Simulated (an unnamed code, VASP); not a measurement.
Two plane-wave programs on Ir

```
Ir
1.0
     0.00000    1.91500    1.91500
     1.91500    0.00000    1.91500
     1.91500    1.91500    0.00000
Ir
1
Direct
  0.00000 0.00000 0.00000
```

Alike in both runs: task single point; functional LDA; k mesh 8 × 8 × 8; occupations gaussian, width 0.1 eV; no spin polarisation.

```csv
,VASP,unnamed code
version,VASP 6.6.1,unnamed code
potentials or method,"VASP PAW LDA potentials, release 64 (Ir), cutoff 500 eV","scalar-relativistic, plane waves, PAW"
valence electrons in the cell,9,17
```

The unnamed code gave:

- gap on the k mesh at the Fermi level (eV): none
- pressure (GPa): -4.4

Problem. Which values does VASP return?

Solution. gap on the k mesh at the Fermi level (eV): none; pressure (GPa): -2.0.

LDA's correlation is that of Perdew and Zunger in VASP and of Perdew and Wang (1992) in the unnamed code. A gap of «none» marks a metal or a gap that the smearing closes. VASP's potentials hold 9 valence electrons a cell and the unnamed code's 17, so a difference there can come from the potentials and not from the codes.

Neither program's run includes spin-orbit coupling.

How long it took:

|  | VASP | unnamed code |
| --- | --- | --- |
| wall time | not given | 0.36 s |
| run on | 1 core | 2 threads |
| processor | Intel Xeon Platinum 8488C (Sapphire Rapids) | AMD EPYC 7R13 (Zen 3) |
| launch command | `mpirun -np 1 vasp_std > vasp.out` | `dft run input.yaml --threads 2 --pin off --max-ram 22528MiB --backend cpu --events-out ev --progress --plain --runs-dir out` |

Each time is that of a single run on a shared host, so it is rough. A time includes anything else that the run computed. The unnamed code was a development build.
